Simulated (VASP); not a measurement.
Crystal: N.

```
N
1.0
    -1.21852    1.21852    1.21852
     1.21852   -1.21852    1.21852
     1.21852    1.21852   -1.21852
N
1
Cartesian
  0.0000 0.0000 0.0000
```

Base run:

```yaml
Program: VASP 6.6.1
Functional: r2SCAN
Potentials_or_basis: VASP PAW PBE potentials, release 64 (N)
Cutoff: 660 eV
k_mesh: 16 × 16 × 16
Occupations: fermi-dirac, width 0.05 eV
Spin: no spin polarisation
```

Its results: pressure -2.9 GPa.

Task: The run is repeated on the same cell with these changes: functional from r2SCAN to PBEsol; cutoff from 660 eV to 600 eV. What comes out?

Result: Pressure -10.5 GPa.

Caveats: the PAW data sets were made with another functional, which shifts forces and pressure a little.

Wall times: PBEsol single point, 11 s; r2SCAN single point, 53 s. They ran on one MPI rank of Intel Xeon 8259CL. Each time covers all that its run computed. The hosts were shared with other jobs, which can slow a run.
